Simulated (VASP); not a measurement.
**SnO: electric field gradients with PBE**

SnO:

```xyz
2
Lattice="3.1319 0.0000 0.0000 0.0000 3.1319 0.0000 0.0000 0.0000 3.1319" Properties=species:S:1:pos:R:3 pbc="T T T"
Sn    0.0000    0.0000    0.0000
O     1.5660    1.5660    1.5660
```

```
Program                : VASP 6.6.1
Task                   : electric field gradients
Functional             : PBE
Potentials or basis    : VASP PAW PBE potentials, release 64 (Sn_d, O)
Cutoff                 : 520 eV
k mesh                 : 9 × 9 × 9
Occupations            : fermi-dirac, width 0.05 eV
Spin                   : no spin polarisation
Dipole correction      : no
Further INCAR settings : ALGO = Normal; EDIFF = 1e-08; NBANDS = 17
```

```
Pressure                                : 0.0 GPa
Band gap on the k mesh                  : 0.47 eV (least direct gap 0.92 eV)
Largest electric field gradient by atom : under 0.05 V/Å² on every atom
```

Levels at points of the mesh, in eV from the valence-band top:
| k point | band 6 | band 7 | band 8 | band 9 | band 10 | band 11 | band 12 | band 13 | band 14 | band 15 |
| --- | --- | --- | --- | --- | --- | --- | --- | --- | --- | --- |
| (0.00, 0.00, 0.00) | -17.70 | -7.28 | -2.24 | -2.24 | -2.24 | 8.13 | 8.13 | 8.13 | 8.23 | 8.23 |

Run time: 9.7 s on 1 thread of Intel Xeon 8481C, with other jobs on the host, peak memory 0.14 GiB.

Caveat: semilocal functionals underestimate gaps, and a narrow one can read as zero; spin-orbit coupling is left out, which moves the levels of the heavy elements; an odd mesh through Γ misses points on the zone boundary, where band edges can lie.
